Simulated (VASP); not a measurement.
# CrO2 in VASP: a series of runs

Runs on CrO2. Level: PBEsol. Tasks: single point, relaxation of cell and atoms.

All numbers are computed with VASP 6.6.1; they aren't measurements. Logs are shortened: lines on timing, memory, paths and dates and some standing lists are left out, and cuts for length are marked.

**1. The cell of the first run**

The cell holds a slab with vacuum, 3 atoms: a = 2.586 Å, b = 2.586 Å, c = 13.705 Å, α = 90.00°, β = 90.00°, γ = 120.00°.

**2. Single point, PBEsol**

File INCAR:

```
ALGO = Normal ; EDIFF = 1E-6
ENCUT = 700 ; GGA = PS
GGA_COMPAT = F ; ISIF = 2
ISMEAR = 0 ; LASPH = T
LCHARG = F ; LREAL = F
LWAVE = F ; NBANDS = 20
NELM = 120 ; PREC = Accurate
SIGMA = 0.1
```

File KPOINTS:

```
k-points
0
Gamma
  12 12 2
```

File POSCAR:

```
CrO2
1.0
    2.5856615365      0.0000000000      0.0000000000
   -1.2928307683      2.2392485762      0.0000000000
    0.0000000000      0.0000000000     13.7046992209
Cr O
1 2
Direct
    0.3333333333      0.6666666667      0.0000000000
    0.6666666667      0.3333333333      0.9161180683
    0.6666666667      0.3333333333      0.0838819317
```

Potentials or basis: VASP PAW PBE potentials, release 64 (Cr_sv, O).

On the command line:

```bash
$ cat potpaw_PBE.64/Cr_sv/POTCAR potpaw_PBE.64/O/POTCAR > POTCAR
$ mpirun -np 1 vasp_std > vasp.out
```

OUTCAR:

```text
EDIFF = 1E-6
   ENCUT = 700
   GGA = PS
   ISIF = 2
   ISMEAR = 0
   LASPH = T
   LREAL = F
   NELM = 120
   PREC = Accurate

 ion  position               nearest neighbor table
   1  0.333  0.667  0.000-   2 1.88   3 1.88   2 1.88   3 1.88   2 1.88   3 1.88
   2  0.667  0.333  0.916-   1 1.88   1 1.88   1 1.88
   3  0.667  0.333  0.084-   1 1.88   1 1.88   1 1.88

  LATTYP: Found a hexagonal cell.
 ALAT       =     2.5856615365
 C/A-ratio  =     5.3002680465

  Lattice vectors:

 A1 = (   2.5856615365,   0.0000000000,   0.0000000000)
 A2 = (  -1.2928307683,   2.2392485762,   0.0000000000)
 A3 = (   0.0000000000,   0.0000000000,  13.7046992209)

Analysis of symmetry for initial positions (statically):
=====================================================================
 Subroutine PRICEL returns:
 Original cell was already a primitive cell.

 Routine SETGRP: Setting up the symmetry group for a
 hexagonal supercell.

 Subroutine GETGRP returns: Found 12 space group operations
 (whereof 12 operations were pure point group operations)
 out of a pool of 24 trial point group operations.

The static configuration has the point symmetry D_3h.

Analysis of symmetry for dynamics (positions and initial velocities):
=====================================================================
 Subroutine PRICEL returns:
 Original cell was already a primitive cell.

 Routine SETGRP: Setting up the symmetry group for a
 hexagonal supercell.

 Subroutine GETGRP returns: Found 12 space group operations
 (whereof 12 operations were pure point group operations)
 out of a pool of 24 trial point group operations.

The dynamic configuration has the point symmetry D_3h.

 Subroutine INISYM returns: Found 12 space group operations
 (whereof 12 operations are pure point group operations),
 and found     1 'primitive' translations

----------------------------------------------------------------------------------------

                                     Primitive cell

  volume of cell :      79.3494

  direct lattice vectors                    reciprocal lattice vectors
     2.585661536  0.000000000  0.000000000     0.386748221  0.223289190  0.000000000
    -1.292830768  2.239248576  0.000000000     0.000000000  0.446578379  0.000000000
[... 84 lines left out ...]
   LASPH  =      T    aspherical Exc in radial PAW
   ENCUT  =  700.0 eV  51.45 Ry    7.17 a.u.   5.58  5.58 29.56*2*pi/ulx,y,z
   NELM   =    120;   NELMIN=  2; NELMDL= -5     # of ELM steps
   EDIFF  = 0.1E-05   stopping-criterion for ELM
   LREAL  =      F    real-space projection
   EDIFFG = 0.1E-04   stopping-criterion for IOM
   NSW    =      0    number of steps for IOM
   IBRION =     -1    ionic relax: 0-MD 1-quasi-New 2-CG
   NFREE  =      0    steps in history (QN), initial steepest desc. (CG)
   ISIF   =      2    stress and relaxation
   ISYM   =      2    0-nonsym 1-usesym 2-fastsym
   POTIM  = 0.5000    time-step for ionic-motion
   TEBEG  =    0.0;   TEEND  =   0.0 temperature during run
   PSTRESS=    0.0 pullay stress
   NELECT =      26.0000    total number of electrons
   NUPDOWN=      -1.0000    fix difference up-down
   EMIN   =  10.00;   EMAX   =-10.00  energy-range for DOS
   EFERMI =   0.00;   METHOD = LEGACY
   ISMEAR =     0;   SIGMA  =   0.10  broadening in eV -4-tet -1-fermi 0-gaus
   EFERMI_NEDOS =   21; number of points for ismear=-14 and -15
   IALGO  =     38    algorithm
   IMIX   =      4    mixing-type and parameters
     AMIX     =   0.40;   BMIX     =  1.00
     AMIX_MAG =   1.60;   BMIX_MAG =  1.00
  volume/ion in A,a.u.               =      26.45       178.49
  Fermi-wavevector in a.u.,A,eV,Ry     =   1.128630  2.132801 17.331167  1.273805
  Thomas-Fermi vector in A             =   2.265320
   LORBIT       =      0    0 simple, 1 ext, 2 COOP (PROOUT), +10 PAW based schemes
   GGA     = PS    functional components
   LHFCALC =     F    Hartree Fock is set to
   AEXX    =    0.0000 exact exchange contribution
   IVDW    =     0    specifies the selected vdW correction
   LEPSILON=     F    determine dielectric tensor
   LRPA    =     F    only Hartree local field effects (RPA)
 non-spin polarized calculation
 Gauss-broadening in eV      SIGMA  =   0.10
  energy-cutoff  :      700.00
  volume of cell :       79.35
 maximum number of plane-waves:      3408
 NGX is ok and might be reduce to    24
   NGX = 11   NGY = 11   NGZ = 59

 number of electron      25.9999991 magnetization

 Free energy of the ion-electron system (eV)
  ---------------------------------------------------
  ext. energy  EPLUGINS =         0.00000000
  ---------------------------------------------------
  free energy    TOTEN  =       -26.31411187 eV

  energy without entropy =      -26.31410947  energy(sigma->0) =      -26.31411067

 E-fermi :  -2.0206     XC(G=0):  -4.8505

 val. band max:       -2.2615318464   @ k =   0.0000   0.0000   0.0000
 cond. band min:      -1.7664713700   @ k =   0.3333   0.3333   0.5000
 fundamental gap:      0.4950604764
 Fermi energy:        -2.0205579273

 k-point     1 :       0.0000    0.0000    0.0000
  band No.  band energies     occupation
      1     -75.0377      2.00000
      2     -46.4556      2.00000
      3     -46.1831      2.00000
      4     -46.1831      2.00000
      5     -22.9522      2.00000
      6     -21.0712      2.00000
[... 541 lines left out ...]
     19       7.8652      0.00000
     20       8.7645      0.00000

 [... further k-points ...]

------------------------ aborting loop because EDIFF is reached ----------------------------------------

  FORCE on cell =-STRESS in cart. coord.  units (eV):
  Direction    XX          YY          ZZ          XY          YZ          ZX
  --------------------------------------------------------------------------------------
  -------------------------------------------------------------------------------------
  Total        0.0413413      0.0413413     -0.0785816     -0.0000000      0.0000000      0.0000000
  in kB        0.8347406      0.8347406     -1.5866747     -0.0000000      0.0000000      0.0000000
  external PRESSURE =       0.0276022 kB  Pullay stress =       0.0000000 kB

 VOLUME and BASIS-vectors are now :
 -----------------------------------------------------------------------------
  energy-cutoff  :      700.00
  volume of cell :       79.35
      direct lattice vectors                 reciprocal lattice vectors
     2.585661536  0.000000000  0.000000000     0.386748221  0.223289190  0.000000000
    -1.292830768  2.239248576  0.000000000     0.000000000  0.446578379  0.000000000
     0.000000000  0.000000000 13.704699221     0.000000000  0.000000000  0.072967672

 POSITION                                       TOTAL-FORCE (eV/Angst)
 -----------------------------------------------------------------------------------
     -0.00000      1.49283      0.00000         0.000000     -0.000000      0.000000
      1.29283      0.74642     12.55512        -0.000000      0.000000     -0.011422
      1.29283      0.74642      1.14958        -0.000000      0.000000      0.011422
 -----------------------------------------------------------------------------------
    total drift:                                0.000000     -0.000000     -0.000000

  FREE ENERGIE OF THE ION-ELECTRON SYSTEM (eV)
  ---------------------------------------------------
  free  energy   TOTEN  =       -26.3141118744 eV

  energy  without entropy=      -26.3141094681  energy(sigma->0) =      -26.31411067
```

OSZICAR:

```text
N       E                     dE             d eps       ncg     rms          rms(c)
DAV:   1     0.419817058757E+03    0.41982E+03   -0.15416E+04  1752   0.353E+03
DAV:   2     0.116056182874E+02   -0.40821E+03   -0.39307E+03  1868   0.666E+02
DAV:   3    -0.299697630992E+02   -0.41575E+02   -0.40913E+02  1980   0.190E+02
[... 13 lines left out ...]
DAV:  17    -0.263140338573E+02   -0.93990E-04   -0.15088E-05  1884   0.484E-02    0.130E-02
DAV:  18    -0.263141040955E+02   -0.70238E-04   -0.65021E-06  1724   0.139E-02    0.724E-03
DAV:  19    -0.263141094414E+02   -0.53459E-05   -0.43742E-07  1344   0.103E-02    0.619E-03
DAV:  20    -0.263141113599E+02   -0.19185E-05   -0.12272E-07  1004   0.480E-03    0.470E-03
DAV:  21    -0.263141118744E+02   -0.51454E-06   -0.79834E-08  1072   0.256E-03
   1 F= -.26314112E+02 E0= -.26314111E+02  d E =-.240634E-05
```

stdout:

```text
POSCAR found type information on POSCAR CrO
 POSCAR found :  2 types and       3 ions
 scaLAPACK will be used
 -----------------------------------------------------------------------------
|                                                                             |
|                                                                             |
|     You enforced a specific xc type in the INCAR file but a different       |
|     I HOPE YOU KNOW WHAT YOU ARE DOING!                                     |
|                                                                             |
 -----------------------------------------------------------------------------

 LDA part: xc-table for (Slater+PW92), standard interpolation
 POSCAR, INCAR and KPOINTS ok, starting setup
 FFT: planning ... GRIDC
 FFT: planning ... GRID_SOFT
 FFT: planning ... GRID
 WAVECAR not read
 entering main loop
```

Run time: 2.7 min. Hardware: 1 thread of Intel Xeon Platinum 8259CL at 2.50GHz (Skylake/Cascade Lake), shared host; peak memory 0.29 GiB.

What came out:

| Item | Value |
| --- | --- |
| Free energy | -26.3141 eV |
| Largest force | 0.011 eV/Å |
| Band gap on the k mesh | 0.49 eV (least direct gap 1.74 eV) |

Forces in eV/Å, atoms in the order of the input:
```
Cr   0.000  0.000  0.000
O    0.000  0.000 -0.011
O    0.000  0.000  0.011
```

Caveat: there is no dipole correction, which matters where the two faces differ; the PAW data sets were made with another functional, which shifts forces and pressure a little; the run has no spin polarisation. Spin polarisation is off, so any magnetic state and its effect on volume and gap are missing.

**3. Relaxation of cell and atoms, PBEsol**

This run uses another cell than the first one.

File INCAR:

```
SYSTEM = CrO2
  PREC = Accurate
  ENCUT = 700
  EDIFF = 1E-7
  ISMEAR = 0
  SIGMA = 0.1
  LREAL = .False.
  LASPH = .True.
  NELM = 120
  ALGO = Normal
  ISIF = 3
  LWAVE = .False.
  LCHARG = .False.
  GGA = PS
  IBRION = 2
  NSW = 80
  EDIFFG = -0.05
  GGA_COMPAT = .False.
  NELMIN = 4
```

File KPOINTS:

```
regular mesh
0
Gamma
  12 12 2
  0 0 0
```

File POSCAR:

```
CrO2
1.0
    2.5629650604      0.0000000000      0.0000000000
   -1.2814825302      2.2195928513      0.0000000000
    0.0000000000      0.0000000000     13.8124973557
Cr O
1 2
Direct
    0.3333333333      0.6666666667      0.0000000000
    0.6666666667      0.3333333333      0.9075761485
    0.6666666667      0.3333333333      0.0924238515
```

Potentials or basis: VASP PAW PBE potentials, release 64 (Cr_sv, O).

On the command line:

```bash
$ cat potpaw_PBE.64/Cr_sv/POTCAR potpaw_PBE.64/O/POTCAR > POTCAR
$ mpirun -np 1 vasp_std > vasp.out
```

OUTCAR:

```text
SYSTEM = CrO2
   PREC = Accurate
   ENCUT = 700
   EDIFF = 1E-7
   ISMEAR = 0
   LREAL = .False.
   LASPH = .True.
   NELM = 120
   ISIF = 3
   GGA = PS
   IBRION = 2
   NSW = 80
   EDIFFG = -0.05
   NELMIN = 4

 ion  position               nearest neighbor table
   1  0.333  0.667  0.000-   2 1.95   3 1.95   2 1.95   3 1.95   2 1.95   3 1.95
   2  0.667  0.333  0.908-   1 1.95   1 1.95   1 1.95
   3  0.667  0.333  0.092-   1 1.95   1 1.95   1 1.95

  LATTYP: Found a hexagonal cell.
 ALAT       =     2.5629650604
 C/A-ratio  =     5.3892647891

  Lattice vectors:

 A1 = (   2.5629650604,   0.0000000000,   0.0000000000)
 A2 = (  -1.2814825302,   2.2195928513,   0.0000000000)
[... 407 lines left out ...]
  ---------------------------------------------------
  free energy    TOTEN  =       -26.31739367 eV

  energy without entropy =      -26.31739102  energy(sigma->0) =      -26.31739234

 E-fermi :  -1.7486     XC(G=0):  -5.1095

 val. band max:       -1.9876833026   @ k =   0.0000   0.0000   0.0000
 cond. band min:      -1.4964446232   @ k =   0.3333   0.3333   0.5000
 fundamental gap:      0.4912386794
 Fermi energy:        -1.7486409133

 k-point     1 :       0.0000    0.0000    0.0000
  band No.  band energies     occupation
      1     -74.7645      2.00000
      2     -46.1816      2.00000
      3     -45.9112      2.00000
      4     -45.9112      2.00000
      5     -22.6729      2.00000
      6     -20.7937      2.00000
[... 457 lines left out ...]
      4     -46.0260      2.00000
      5     -21.4113      2.00000
      6     -20.5064      2.00000
[... 9 lines left out ...]
     16       0.3765      0.00000
     17       1.0217      0.00000

 [... further k-points ...]

------------------------ aborting loop because EDIFF is reached ----------------------------------------

  FORCE on cell =-STRESS in cart. coord.  units (eV):
  Direction    XX          YY          ZZ          XY          YZ          ZX
  --------------------------------------------------------------------------------------
  -------------------------------------------------------------------------------------
  Total       -0.0107530     -0.0107530     -0.0625494      0.0000000      0.0000000      0.0000000
  in kB       -0.2289715     -0.2289715     -1.3319162      0.0000000      0.0000000      0.0000000
  external PRESSURE =      -0.5966197 kB  Pullay stress =       0.0000000 kB
[... 18 lines left out ...]
  FREE ENERGIE OF THE ION-ELECTRON SYSTEM (eV)
  ---------------------------------------------------
  free  energy   TOTEN  =       -26.3173936663 eV

  energy  without entropy=      -26.3173910192  energy(sigma->0) =      -26.31739234

 reached required accuracy - stopping structural energy minimisation
```

CONTCAR:

```text
CrO2
   1.00000000000000
     2.5867406602143062   -0.0000000000000000   -0.0000000000000000
    -1.2933703301071531    2.2401831247288979    0.0000000000000000
     0.0000000000000000    0.0000000000000000   12.9843621905346005
  Cr              O
     1     2
Direct
     0.3333333332999970    0.6666666667000030    0.0000000000000000
     0.6666666667000030    0.3333333332999970    0.9114549684775630
     0.6666666667000030    0.3333333332999970    0.0885450315224372

  0.00000000E+00  0.00000000E+00  0.00000000E+00
  0.00000000E+00  0.00000000E+00  0.00000000E+00
  0.00000000E+00  0.00000000E+00  0.00000000E+00
```

Run time: 7.2 min. Hardware: 1 thread of AMD EPYC 9R45 (Zen 5), shared host; peak memory 0.27 GiB.

What came out:

```
Free energy                           : -26.3174 eV
Relaxed cell                          : a = 2.587 Å, b = 2.587 Å, c = 12.984 Å, α = 90.00°, β = 90.00°, γ = 120.00°
Space group after relaxing (to 0.1 Å) : P-6m2 (No. 187)
Energy gained by relaxing             : 150.8 meV/atom
Ionic steps                           : 7
Band gap on the k mesh                : 0.49 eV (least direct gap 1.74 eV)
```

Forces in eV/Å, atoms in the order of the input:
```
Cr   0.000  0.000  0.000
O    0.000  0.000  0.003
O    0.000  0.000 -0.003
```

Step by step:
```tsv
step	energy change (eV)	largest force (eV/Å)	pressure (GPa)	volume (Å³)
1	0.0000	3.3326	-6.67	78.58
2	1.2775	9.3803	29.47	66.39
3	-0.4232	0.5634	0.74	74.14
4	-0.4313	0.1548	1.84	73.68
5	-0.4318	0.0346	2.16	73.55
6	-0.4445	0.0267	-1.34	76.32
7	-0.4525	0.0028	-0.06	75.24
```

Final structure:
```yaml
crystal:
  lattice:
    - [2.58674, 0.00000, 0.00000]
    - [-1.29337, 2.24018, 0.00000]
    - [0.00000, 0.00000, 12.98436]
  atoms:
    - { symbol: Cr, position: [0.33333, 0.66667, 0.00000] }
    - { symbol: O, position: [0.66667, 0.33333, 0.91145] }
    - { symbol: O, position: [0.66667, 0.33333, 0.08855] }
```

Caveat: there is no dipole correction, which matters where the two faces differ; the relaxation moved the vacuum too, so the length across it says nothing of the material; the PAW data sets were made with another functional, which shifts forces and pressure a little; the run has no spin polarisation.
